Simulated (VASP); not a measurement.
Here is a VASP 6.6.1 calculation.

INCAR

```
PREC = Accurate ; ENCUT = 400
EDIFF = 1E-6 ; ISMEAR = 0
SIGMA = 0.1 ; LREAL = F
LASPH = T ; NELM = 120
ALGO = Normal ; ISIF = 2
LWAVE = F ; LCHARG = T
LDIPOL = T ; IDIPOL = 3
DIPOL = 0.5 0.5 0.500 ; GGA = PE
IVDW = 12 ; LELF = T
LVHAR = T ; LVACPOTAV = T
NBANDS = 18 ; GGA_COMPAT = F
NELMDL = -8
```

The input KPOINTS:

```
regular mesh
0
Gamma
  15 15 1
```

File POSCAR:

```
TaS2
1.0
    3.2990000000      0.0000000000      0.0000000000
   -1.6495000000      2.8570178071      0.0000000000
    0.0000000000      0.0000000000     32.1803051422
S Ta
2 1
Direct
    0.6666666667      0.3333333333      0.4504044479
    0.3333333333      0.6666666667      0.5495955521
    0.0000000000      0.0000000000      0.5000000000
```

Potentials or basis: VASP PAW PBE potentials, release 64 (S, Ta_pv).

Run with:

```bash
$ cat potpaw_PBE.64/S/POTCAR potpaw_PBE.64/Ta_pv/POTCAR > POTCAR
$ mpirun -np 1 vasp_std > vasp.out
```

Predict the dispersion energy per atom.

-0.290 eV.

Predict the band gap on the k mesh.

zero (an odd number of electrons rules out a gap without spin polarisation).

Predict the largest force.

0.554 eV/Å.

Forces on the atoms (eV/Å):
```
S    0.000  0.000  0.554
S    0.000  0.000 -0.554
Ta   0.000  0.000  0.000
```

Caveat: spin-orbit coupling is left out, which moves the levels of the heavy elements; an odd number of electrons without spin polarisation forces a metal; a magnetic or distorted state may lie lower.

Cost: the PBE+D3(BJ) single point behind this (3 atoms in its input) needed 3.5 min (wall time) on one MPI rank of Intel Xeon 8481C. The host was shared, so the time is rough.
